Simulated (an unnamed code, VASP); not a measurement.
Two plane-wave programs on Si4Ni2Cl

Contents of INCAR:

```
SYSTEM = Si4Ni2Cl
ALGO = Normal ; DIPOL = 0.5 0.5 0.322
EDIFF = 1E-6 ; ENCUT = 520
GGA = PE ; IDIPOL = 3
ISIF = 2 ; ISMEAR = 0
IVDW = 12 ; LASPH = .True.
LCHARG = .True. ; LDIPOL = .True.
LELF = .True. ; LREAL = .False.
LVACPOTAV = .True. ; LVHAR = .True.
LWAVE = .False. ; NBANDS = 30
NELM = 80 ; PREC = Accurate
SIGMA = 0.1
```

Contents of KPOINTS:

```
k-points
0
Gamma
  9 9 1
  0 0 0
```

Contents of POSCAR:

```
Si4Ni2Cl
1.0
    3.8050033500      0.0000000000      0.0000000000
   -1.9025016750      3.2952295626      0.0000000000
    0.0000000000      0.0000000000     21.9577179380
Si Ni Cl
4 2 1
Direct
    0.0000000000      0.0000000000      0.1821682932
    0.3333333333      0.6666666667      0.2529127174
    0.6666666667      0.3333333333      0.3239192436
    0.0000000000      0.0000000000      0.3897362177
    0.6666666667      0.3333333333      0.2175405053
    0.3333333333      0.6666666667      0.3579573843
    0.0000000000      0.5000000000      0.5309166449
```

Input for the unnamed code:

```yaml
crystal:
  lattice:
    - [3.80500335, 0.0, 0.0]
    - [-1.902501675, 3.2952295626, 0.0]
    - [0.0, 0.0, 21.957717938]
  atoms:
    - { symbol: Si, position: [0.0, 0.0, 0.1821682932] }
    - { symbol: Ni, position: [0.6666666667, 0.3333333333, 0.2175405053] }
    - { symbol: Si, position: [0.3333333333, 0.6666666667, 0.2529127174] }
    - { symbol: Si, position: [0.6666666667, 0.3333333333, 0.3239192436] }
    - { symbol: Ni, position: [0.3333333333, 0.6666666667, 0.3579573843] }
    - { symbol: Si, position: [0.0, 0.0, 0.3897362177] }
    - { symbol: Cl, position: [0.0, 0.5, 0.5309166449] }
basis:
  ecutwfc: 420
kpoints:
  mp_grid: { grid: [9, 9, 1] }
hamiltonian:
  xc: pbe
  pseudopotentials: { kind: paw, paw: { folder: soft_1 } }
  dispersion: d3bj
scf:
  occupations: { method: gaussian, width: 0.1 }
output:
  forces: true
  eigenvalues: true
efield:
  axis: 3
  dipole_correction: true
  ramp_width: 0.04
```

Alike in both runs: task single point; functional PBE; dispersion D3(BJ); k mesh 9 × 9 × 1; occupations gaussian, width 0.1 eV; no spin polarisation.

|  | VASP | unnamed code |
| --- | --- | --- |
| version | VASP 6.6.1 | unnamed code |
| potentials or method | VASP PAW PBE potentials, release 64 (Si, Ni, Cl) | scalar-relativistic, plane waves, PAW |
| plane-wave cutoff (eV) | 520 | 420 |
| valence electrons in the cell | 43 | 59 |

VASP gave:

- gap on the k mesh at the Fermi level (eV): none
- rms of the force components (eV/Å): 0.338
- work function, face that differs most (eV): 4.46

Problem. Estimate the unnamed code's values.

Solution. gap on the k mesh at the Fermi level (eV): none; rms of the force components (eV/Å): 0.339; work function, face that differs most (eV): 4.44.

A gap of «none» marks a metal or a gap that the smearing closes. VASP's potentials hold 43 valence electrons a cell and the unnamed code's 59, so a difference there can come from the potentials and not from the codes.

How long it took:

|  | unnamed code | VASP |
| --- | --- | --- |
| wall time | 35 s | not given |
| run on | 1 thread | 1 core |
| processor | Intel Xeon Platinum 8488C (Sapphire Rapids) | Intel Xeon 6975P-C (Granite Rapids) |
| launch command | `dft run input.yaml --threads 1 --pin off --max-ram 3072MiB --backend cpu --events-out ev --progress --plain --runs-dir out` | `mpirun -np 1 vasp_std > vasp.out` |

Each time is that of a single run on a host shared with other jobs, which can slow it. A run may also have computed things that aren't shown. The unnamed code was a development build. These times show the scale of the cost.
